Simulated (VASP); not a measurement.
Runs of VASP 6.6.1 on Mg. The structure is that of space group P6_3/mmc (No. 194), or close to it. The cells are those of the table. 

```tsv
task	cell	gap on the mesh (eV)	pressure (GPa)
relaxation of cell and atoms	relaxed to 5 GPa from a = 3.177, b = 3.177, c = 10.319 Å, angles 90.0, 90.0, 120.0°, 4 atoms	none	5.0
relaxation of cell and atoms	relaxed to 2 GPa from a = 3.177, b = 3.177, c = 10.319 Å, angles 90.0, 90.0, 120.0°, 4 atoms	none	2.0
single point	a = 3.089, b = 3.089, c = 9.977 Å, angles 90.0, 90.0, 120.0°, 4 atoms	none	(a)
single point	a = 3.007, b = 3.007, c = 9.722 Å, angles 90.0, 90.0, 120.0°, 4 atoms	none	9.9
single point	a = 3.152, b = 3.152, c = 10.186 Å, angles 90.0, 90.0, 120.0°, 4 atoms	none	1.9
```

Alike in all rows: level PBE; potentials or basis VASP PAW PBE potentials, release 64 (Mg); no spin polarisation; k mesh 8 × 8 × 3; cutoff (eV) 600; smearing fermi-dirac 0.05 eV.

Question: Estimate the missing entries.

Answer: (a) 4.9.

Caveats: the cell is relaxed towards a set pressure, so the run minimises the enthalpy, not the energy (at least some runs); the cell stands under pressure (at least some runs).

A gap of «none» marks levels without a gap at the run's occupations.

Wall-clock times with 4 atoms in the input: PBE single point (3 runs), 9.2 to 15 s each; PBE cell relaxation (2 runs), 30 to 38 s each. They ran on one MPI rank of Intel Xeon 8481C. Launch command: `mpirun -np 1 vasp_std > vasp.out`. Each time covers all that its run computed. The hosts were shared with other jobs, which can slow a run.
